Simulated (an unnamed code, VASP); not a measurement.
**One calculation of Li4SbPt2, two programs**

Contents of INCAR:

```
SYSTEM = Li4SbPt2
PREC     = Accurate       ! precision mode
ENCUT    = 600            ! plane-wave cutoff, eV
EDIFF    = 1E-6           ! SCF threshold, eV
ISMEAR   = 0              ! smearing method
SIGMA    = 0.1            ! smearing width, eV
LREAL    = .False.        ! projectors in reciprocal space
LASPH    = .True.         ! aspherical terms in the spheres
NELM     = 100            ! most SCF steps
ALGO     = Normal         ! electronic algorithm
ISIF     = 3              ! what is computed and relaxed
LWAVE    = .False.        ! write WAVECAR
LCHARG   = .False.        ! write CHGCAR
GGA      = PE             ! functional
IBRION   = 2              ! ionic algorithm
NSW      = 90             ! ionic steps
EDIFFG   = -0.04          ! ionic threshold
```

KPOINTS

```
Automatic mesh
0
Gamma
  3 3 4
  0 0 0
```

POSCAR

```
Li4SbPt2
1.0
    5.8563427200      0.0000000000      0.0000000000
   -2.9281713600      5.0717415700      0.0000000000
    0.0000000000      0.0000000000      4.2149070800
Li Sb Pt
4 1 2
Direct
    0.5000000000      0.0000000000      0.0000000000
    0.0000000000      0.5000000000      0.0000000000
    0.5000000000      0.5000000000      0.0000000000
    0.0000000000      0.0000000000      0.5000000000
    0.0000000000      0.0000000000      0.0000000000
    0.3333333300      0.6666666700      0.0000000000
    0.6666666700      0.3333333300      0.0000000000
```

Input for the unnamed code:

```yaml
crystal:
  lattice:
    - [5.85634272, 0.0, 0.0]
    - [-2.92817136, 5.07174157, 0.0]
    - [0.0, 0.0, 4.21490708]
  atoms:
    - { symbol: Li, position: [0.5, 0.0, 0.0] }
    - { symbol: Li, position: [0.0, 0.5, 0.0] }
    - { symbol: Li, position: [0.5, 0.5, 0.0] }
    - { symbol: Li, position: [0.0, 0.0, 0.5] }
    - { symbol: Sb, position: [0.0, 0.0, 0.0] }
    - { symbol: Pt, position: [0.33333333, 0.66666667, 0.0] }
    - { symbol: Pt, position: [0.66666667, 0.33333333, 0.0] }
basis:
  ecutwfc: 420
kpoints:
  mp_grid: { grid: [3, 3, 4] }
hamiltonian:
  xc: pbe
scf:
  occupations: { method: gaussian, width: 0.1 }
  lower_state_search: "off"
output:
  forces: true
  stress: true
  eigenvalues: true
relax:
  adjacent_minimum: "off"
  f_tol: 0.04
  max_steps: 70
  cell: { stress_tol: 0.4 }
```

Alike in both runs: task relaxation of cell and atoms; functional PBE; k mesh 3 × 3 × 4; occupations gaussian, width 0.1 eV; no spin polarisation.

```csv
,VASP,unnamed code
version,VASP 6.6.1,unnamed code
potentials or method,"VASP PAW PBE potentials, release 64 (Li_sv, Sb, Pt), cutoff 600 eV","scalar-relativistic, plane waves, PAW"
valence electrons in the cell,37,63
```

```csv
,VASP,unnamed code,unnamed code less VASP
"gap on the k mesh at the Fermi level, each at its own relaxed structure (eV)",none,none,-
relaxed volume (Å³/atom),36.55,40.69,+4.138
relaxed cell length with the largest relative difference (Å),5.099,5.319,+0.2199
```

A gap of «none» marks a metal or a gap that the smearing closes. One of these differences is far larger than is usual between the two programs; its cause wasn't traced. VASP's potentials hold 37 valence electrons a cell and the unnamed code's 63, so a difference there can come from the potentials and not from the codes.

The k mesh is coarse, so the values compare programs but aren't converged. Spin-orbit coupling is off throughout. Noted on VASP's run: the cutoff is short for stress, so the pressure is rough; the volume moved by over 15 %.

Time and hardware:

- unnamed code: 58 s of wall time on 1 thread of an Intel Xeon Platinum 8375C (Ice Lake), started by `dft run input.yaml --threads 1 --pin off --max-ram 2048MiB --backend cpu --events-out ev --progress --plain --runs-dir out`.

Each run was timed once on a shared host, so it is rough. The unnamed code's time covers its whole relaxation, of 12 steps. The unnamed code was a development build. These times show the scale of the cost.
